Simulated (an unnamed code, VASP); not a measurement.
# Ti in VASP and in the unnamed code

INCAR

```
PREC     = Accurate       # precision mode
ENCUT    = 400            # plane-wave cutoff, eV
EDIFF    = 1E-8           # SCF threshold, eV
ISMEAR   = -1             # smearing method
SIGMA    = 0.05           # smearing width, eV
LREAL    = False          # projectors in reciprocal space
LASPH    = True           # aspherical terms in the spheres
NELM     = 120            # most SCF steps
ALGO     = Normal         # electronic algorithm
ISIF     = 2              # what is computed and relaxed
LWAVE    = False          # write WAVECAR
LCHARG   = False          # write CHGCAR
GGA      = PS             # functional
LEFG     = True         
NBANDS   = 19             # bands
GGA_COMPAT= False
```

Contents of KPOINTS:

```
regular mesh
0
Gamma
  9 9 9
```

File POSCAR:

```
Ti
1.0
    0.0000000000      2.7912246522      2.7912246522
    2.7912246522      0.0000000000      2.7912246522
    2.7912246522      2.7912246522      0.0000000000
Ti
2
Direct
   -0.2375000000     -0.0875000000     -0.0875000000
    0.2375000000      0.0875000000      0.0875000000
```

Input for the unnamed code:

```yaml
crystal:
  lattice:
    - [0.0, 2.7912246522, 2.7912246522]
    - [2.7912246522, 0.0, 2.7912246522]
    - [2.7912246522, 2.7912246522, 0.0]
  atoms:
    - { symbol: Ti, position: [-0.2375, -0.0875, -0.0875] }
    - { symbol: Ti, position: [0.2375, 0.0875, 0.0875] }
kpoints:
  mp_grid: { grid: [9, 9, 9] }
scf:
  occupations: { method: fermi_dirac, width: 0.05 }
hamiltonian:
  xc: pbesol
  pseudopotentials: { kind: all_electron, datasets: crystal }
output:
  forces: true
  stress: true
  eigenvalues: true
  efg: { contact_densities: true }
```

Change from the starting cell: shortest bond scaled by 0.7, crystal datasets.

Alike in both runs: task electric field gradients; functional PBEsol; k mesh 9 × 9 × 9; occupations fermi-dirac, width 0.05 eV; no spin polarisation.

|  | VASP | unnamed code |
| --- | --- | --- |
| version | VASP 6.6.1 | unnamed code |
| potentials or method | VASP PAW PBE potentials, release 64 (Ti_sv), cutoff 400 eV | all-electron PAW with datasets made for the crystal, scalar-relativistic |

The unnamed code gave:

* pressure (GPa): 15.6
* traceless stress, the component that is largest in VASP (GPa): -26.19
* rms of the force components (eV/Å): 5.105
* size of Vzz on the site where it differs most (V/Å²): 41.5

**Question.** Estimate VASP's values.

**Answer.** Pressure (GPa): 21.8; traceless stress, the component that is largest in VASP (GPa): -32.58; rms of the force components (eV/Å): 6.970; size of Vzz on the site where it differs most (V/Å²): 51.3.

VASP's potentials were made for PBE, not for PBEsol. Atom by atom the forces differ by 1.865 eV/Å (rms over components). One of these differences is far larger than is usual between the two programs; its cause wasn't traced. The unnamed code ran all-electron here, and VASP with PAW potentials.

Cost of the runs:

|  | VASP | unnamed code |
| --- | --- | --- |
| wall time | not given | 26 s |
| run on | 1 core | 1 thread |
| processor | Intel Xeon 8259CL | Arm Neoverse V2 |
| launch command | `mpirun -np 1 vasp_std > vasp.out` | `dft run input.yaml --threads 1 --pin off --max-ram 2048MiB --backend cpu --events-out ev --progress --plain --runs-dir out` |

Each run was timed once on a host shared with other jobs, which can slow it. A run may also have computed things that aren't shown. The unnamed code was a development build.
